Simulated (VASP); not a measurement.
A run of VASP 6.6.1:

The input POSCAR:

```
Ba
1.0
   -2.5406574237      2.5406574237      2.5406574237
    2.5406574237     -2.5406574237      2.5406574237
    2.5406574237      2.5406574237     -2.5406574237
Ba
1
Direct
    0.0000000000      0.0000000000      0.0000000000
```

File INCAR.step1:

```
SYSTEM = Ba
ALGO = Normal
EDIFF = 1E-5
ENCUT = 550
GGA = PE
GGA_COMPAT = .False.
ISMEAR = -1
LASPH = .True.
LCHARG = .False.
LREAL = .False.
LWAVE = .True.
NBANDS = 11
NELM = 120
PREC = Accurate
SIGMA = 0.05
```

File INCAR.step2:

```
SYSTEM = Ba
ALGO = Normal
EDIFF = 1E-6
ENCUT = 550
GGA_COMPAT = .False.
ISIF = 2
ISMEAR = -1
ISTART = 1
LASPH = .True.
LCHARG = .False.
LMIXTAU = .True.
LREAL = .False.
LWAVE = .False.
METAGGA = R2SCAN
NBANDS = 11
NELM = 120
PREC = Accurate
SIGMA = 0.05
```

The input KPOINTS:

```
k-points
0
Gamma
  6 6 6
  0 0 0
```

Potentials or basis: VASP PAW PBE potentials, release 64 (Ba_sv).

Launch:

```console
$ cat potpaw_PBE.64/Ba_sv/POTCAR > POTCAR
$ cp INCAR.step1 INCAR
$ mpirun -np 1 vasp_std > vasp.out
$ cp INCAR.step2 INCAR
$ mpirun -np 1 vasp_std > vasp.out
```

Hardware: 1 thread of Intel Xeon 8481C (shared host).

Question: Estimate the wall time of this run.

Answer: It took 57 s on 1 thread of Intel Xeon 8481C, with other jobs on the host, peak memory 0.21 GiB. Counts: k points 16.
